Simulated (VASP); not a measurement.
**LuGa3Au: single point with PBE**

Crystal: LuGa3Au.

```
CELL_PARAMETERS angstrom
0.00000 4.12294 0.00000
4.12294 0.00000 0.00000
2.06147 2.06147 -5.25144
ATOMIC_POSITIONS crystal
Lu 0.14830 0.14830 0.70340
Au 0.52047 0.52047 0.95906
Ga 0.89813 0.39813 0.20374
Ga 0.39813 0.89813 0.20374
Ga 0.74362 0.74362 0.51276
```

```json
{
  "Program": "VASP 6.6.1",
  "Task": "single point",
  "Functional": "PBE",
  "Potentials or basis": "VASP PAW PBE potentials, release 64 (Lu, Au, Ga_d)",
  "Cutoff": "600 eV",
  "k mesh": "9 × 9 × 9",
  "Occupations": "fermi-dirac, width 0.0549 eV",
  "Spin": "no spin polarisation",
  "Dipole correction": "no",
  "Further INCAR settings": "ALGO = Normal; EDIFF = 1e-06; NBANDS = 46"
}
```

```
Pressure               : 11.6 GPa
Largest force          : 1.331 eV/Å
Band gap on the k mesh : zero (an odd number of electrons rules out a gap without spin polarisation)
```

Forces on the atoms (eV/Å):
```
Lu   0.000  0.000  0.522
Au   0.000  0.000  0.817
Ga   0.000  0.000 -1.331
Ga   0.000  0.000 -1.331
Ga   0.000  0.000  1.324
```

Stress tensor (GPa, compression positive):
```
 9.91  0.00  0.00
 0.00  9.91  0.00
 0.00  0.00 15.00
```

Levels at points of the mesh, in eV from the Fermi level:
```csv
k point,band 34,band 35,band 36,band 37,band 38,band 39,band 40,band 41
"(0.00, 0.00, 0.00)",-4.17,-1.63,-1.63,-1.54,1.05,1.50,1.50,1.79
```

Run time: 5.1 min on 1 thread of Intel Xeon 8481C, on a shared host, peak memory 0.51 GiB.

Caveat: the stress differs along the axes, from 10 to 15 GPa; spin-orbit coupling is left out, which moves the levels of the heavy elements; forces of over 1 eV/Å act on the atoms, so gaps and moduli don't describe the material at rest.
